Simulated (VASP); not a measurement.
Input of a VASP 6.6.1 run:

The input INCAR:

```
ALGO = Normal ; EDIFF = 1E-6
ENCUT = 500 ; GGA = CA
GGA_COMPAT = F ; ISIF = 2
ISMEAR = 1 ; LASPH = T
LCHARG = F ; LREAL = F
LWAVE = F ; NBANDS = 14
NELM = 120 ; PREC = Accurate
SIGMA = 0.3
```

KPOINTS

```
k-points
0
Gamma
  9 9 5
```

POSCAR

```
AlAg
1.0
    2.9263870000     -0.0731596750     -0.0731596750
   -1.5265511250      2.5709048250     -0.0267783000
   -0.1106901000     -0.1106901000      4.4276040000
Al Ag
1 1
Direct
    0.0000000000      0.0000000000      0.5000000000
    0.6666666667      0.3333333333      0.0000000000
```

Potentials or basis: VASP PAW LDA potentials, release 64 (Al, Ag).

Launch:

```console
$ cat potpaw_LDA.64/Al/POTCAR potpaw_LDA.64/Ag/POTCAR > POTCAR
$ mpirun -np 1 vasp_std > vasp.out
```

Task: What does it give for the band gap on the k mesh?

Result: Zero (band 7 reaches 10.12 eV, above the bottom of band 8 at 8.00 eV).

Task: What does it give for the largest force?

Result: 0.050 eV/Å.

Task: What does it give for the pressure?

Result: -4.0 GPa.

Forces in eV/Å, atoms in the order of the input:
```
Al  -0.036 -0.002 -0.034
Ag   0.036  0.002  0.034
```

The LDA single point behind this (2 atoms in its input) needed 31 s of wall time on one MPI rank of AMD EPYC 9R45 (Zen 5). The host was shared with other jobs.
